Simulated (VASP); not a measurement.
## NdSi2PdRu: single point with PBE+U

NdSi2PdRu:

```
Si Nd Pd Ru
1.0
    -0.11074    4.16101    0.00667
     4.12352   -0.11074    0.13543
     1.84872    2.01736   -4.77058
Si Nd Pd Ru
2 1 1 1
Direct
  0.37633 0.35351 0.25579
  0.63489 0.62587 0.72478
  0.00437 0.99519 0.00772
  0.75279 0.25456 0.50555
  0.22919 0.76556 0.50580
```

```
Program                 : VASP 6.6.1
Task                    : single point
Functional              : PBE
Potentials or basis     : VASP PAW PBE potentials, release 64 (Si, Nd, Pd, Ru_pv)
Cutoff                  : 520 eV
k mesh                  : 5 × 5 × 4, shifted
Occupations             : fermi-dirac, width 0.1 eV
Spin                    : no spin polarisation
Hubbard terms           : Nd f U = 4.13 eV, Ru d U = 0.94 eV
Dipole correction       : no
k mesh for the DOS      : 8 × 8 × 6
Occupations for the DOS : tetrahedron
Further INCAR settings  : ALGO = Normal; EDIFF = 1e-06
```

The valence electrons inside the program's atomic spheres are Si 1.66, 1.69; Nd 11.09; Pd 9.94; Ru 12.85.

Levels at points of the mesh, in eV from the Fermi level:
| k point | band 19 | band 20 | band 21 | band 22 | band 23 | band 24 | band 25 | band 26 | band 27 |
| --- | --- | --- | --- | --- | --- | --- | --- | --- | --- |
| (0.00, 0.00, 0.00) | -1.55 | -1.12 | -0.90 | -0.46 | -0.31 | -0.17 | -0.12 | 0.21 | 2.09 |
| (0.50, 0.00, 0.00) | -2.94 | -1.94 | -1.01 | -0.13 | -0.02 | 0.17 | 0.25 | 1.75 | 1.95 |
| (0.00, 0.50, 0.00) | -2.78 | -1.96 | -0.95 | -0.09 | 0.01 | 0.18 | 0.28 | 1.69 | 1.94 |
| (0.50, 0.50, 0.00) | -1.89 | -1.73 | -1.23 | -0.50 | -0.23 | -0.03 | 0.02 | 0.08 | 0.95 |
| (0.00, 0.00, 0.50) | -0.71 | -0.52 | -0.40 | -0.13 | -0.02 | 0.02 | 0.89 | 1.33 | 2.24 |
| (0.50, 0.00, 0.50) | -2.89 | -1.96 | -1.00 | -0.12 | 0.01 | 0.17 | 0.40 | 1.68 | 1.97 |
| (0.00, 0.50, 0.50) | -2.87 | -1.91 | -1.01 | -0.15 | 0.00 | 0.16 | 0.22 | 1.95 | 2.03 |
| (0.50, 0.50, 0.50) | -2.18 | -1.68 | -1.16 | -0.73 | -0.21 | -0.03 | 0.02 | 0.09 | 0.92 |

Eigenvalues of the final occupation matrices:
```tsv
site	spin	trace	eigenvalues
site 3 f	1	1.55	0.00 0.01 0.01 0.01 0.50 0.51 0.52
site 3 f	2	1.55	0.00 0.01 0.01 0.01 0.50 0.51 0.52
site 5 d	1	3.15	0.51 0.60 0.66 0.68 0.71
site 5 d	2	3.15	0.51 0.60 0.66 0.68 0.71
```

It took 9.3 min on 1 thread of AMD EPYC 9R45 96-Core Processor (Zen 5) (shared host), peak memory 0.61 GiB.

Caveat: spin-orbit coupling is left out, which moves the levels of the heavy elements; U without spin polarisation on a metal has little footing. Spin polarisation is off, so any magnetic state and its effect on volume and gap are missing.
